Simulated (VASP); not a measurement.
Set up this calculation in VASP 6.6.1, as the native input.

```
Task                    : single point
Functional              : PBE
Potentials or basis     : VASP PAW PBE potentials, release 64 (Sr_sv, V_sv, O)
Cutoff                  : 520 eV
k mesh                  : 5 × 5 × 5
Occupations             : fermi-dirac, width 0.1 eV
Spin                    : collinear spin, ferromagnetic start
Starting moments        : [0.0, 0.0, 2.0, 2.0, 0.0, 0.0, 0.0, 0.0, 0.0, 0.0] μB
Hubbard terms           : V d U = 4.84 eV, O p U = 3.32 eV
Dipole correction       : no
k mesh for the DOS      : 8 × 8 × 8
Occupations for the DOS : tetrahedron
Further INCAR settings  : ALGO = Normal; EDIFF = 1e-06; ISYM = 0
```

SrVO3:

```
CELL_PARAMETERS angstrom
3.90512 3.90512 0.00000
0.00000 3.90512 3.90512
3.90512 0.00000 3.90512
ATOMIC_POSITIONS crystal
Sr 0.00000 0.00000 0.00000
Sr 0.50000 0.50000 0.50000
V 0.25000 0.25000 0.25000
V 0.75000 0.75000 0.75000
O 0.00000 0.00000 0.50000
O 0.50000 0.50000 0.00000
O 0.00000 0.50000 0.00000
O 0.50000 0.00000 0.50000
O 0.00000 0.50000 0.50000
O 0.50000 0.00000 0.00000
```

One way to write it, as run:

POSCAR

```
SrVO3
1.0
    3.9051154000      3.9051154000      0.0000000000
    0.0000000000      3.9051154000      3.9051154000
    3.9051154000      0.0000000000      3.9051154000
Sr V O
2 2 6
Direct
    0.0000000000      0.0000000000      0.0000000000
    0.5000000000      0.5000000000      0.5000000000
    0.2500000000      0.2500000000      0.2500000000
    0.7500000000      0.7500000000      0.7500000000
    0.0000000000      0.0000000000      0.5000000000
    0.5000000000      0.5000000000      0.0000000000
    0.0000000000      0.5000000000      0.0000000000
    0.5000000000      0.0000000000      0.5000000000
    0.0000000000      0.5000000000      0.5000000000
    0.5000000000      0.0000000000      0.0000000000
```

INCAR.step1

```
SYSTEM = SrVO3
  ALGO = Normal
  EDIFF = 1E-6
  ENCUT = 520
  GGA = PE
  GGA_COMPAT = .False.
  ISIF = 2
  ISMEAR = -1
  ISPIN = 2
  ISYM = 0
  KPAR = 4
  LASPH = .True.
  LCHARG = .True.
  LDAU = .True.
  LDAUJ = 0 0 0
  LDAUL = -1 2 1
  LDAUPRINT = 1
  LDAUTYPE = 2
  LDAUU = 0 4.84 3.32
  LMAXMIX = 4
  LORBIT = 11
  LREAL = .False.
  LWAVE = .False.
  MAGMOM = 0 0 2 2 0 0 0 0 0 0
  NBANDS = 56
  NEDOS = 2001
  NELM = 200
  PREC = Accurate
  SIGMA = 0.1
```

KPOINTS.step1

```
k-points
0
Gamma
  5 5 5
  0 0 0
```

INCAR.step2

```
SYSTEM = SrVO3
  ALGO = Normal
  EDIFF = 1E-6
  ENCUT = 520
  GGA = PE
  GGA_COMPAT = .False.
  ICHARG = 11
  ISIF = 2
  ISMEAR = -5
  ISPIN = 2
  ISYM = 0
  KPAR = 4
  LASPH = .True.
  LCHARG = .False.
  LDAU = .True.
  LDAUJ = 0 0 0
  LDAUL = -1 2 1
  LDAUPRINT = 1
  LDAUTYPE = 2
  LDAUU = 0 4.84 3.32
  LMAXMIX = 4
  LORBIT = 11
  LREAL = .False.
  LWAVE = .False.
  MAGMOM = 0 0 2 2 0 0 0 0 0 0
  NEDOS = 2001
  NELM = 200
  PREC = Accurate
  SIGMA = 0.1
```

KPOINTS.step2

```
k-points
0
Gamma
  8 8 8
  0 0 0
```

Potentials or basis: VASP PAW PBE potentials, release 64 (Sr_sv, V_sv, O).

Command:

```sh
$ cat potpaw_PBE.64/Sr_sv/POTCAR potpaw_PBE.64/V_sv/POTCAR potpaw_PBE.64/O/POTCAR > POTCAR
$ cp INCAR.step1 INCAR
$ cp KPOINTS.step1 KPOINTS
$ mpirun -np 4 vasp_std > vasp.out
$ cp INCAR.step2 INCAR
$ cp KPOINTS.step2 KPOINTS
$ mpirun -np 4 vasp_std > vasp.out
```

It gave:

The net moment is 2.00 μB per cell and the site moments are Sr +0.00; V +1.24; O -0.10 μB. The valence electrons inside the program's atomic spheres are Sr 7.99; V 11.35; O 5.06.

It took 31 min on 4 MPI ranks on Intel(R) Xeon(R) Platinum 8488C (Sapphire Rapids) (shared host), peak memory 1.9 GiB a rank.
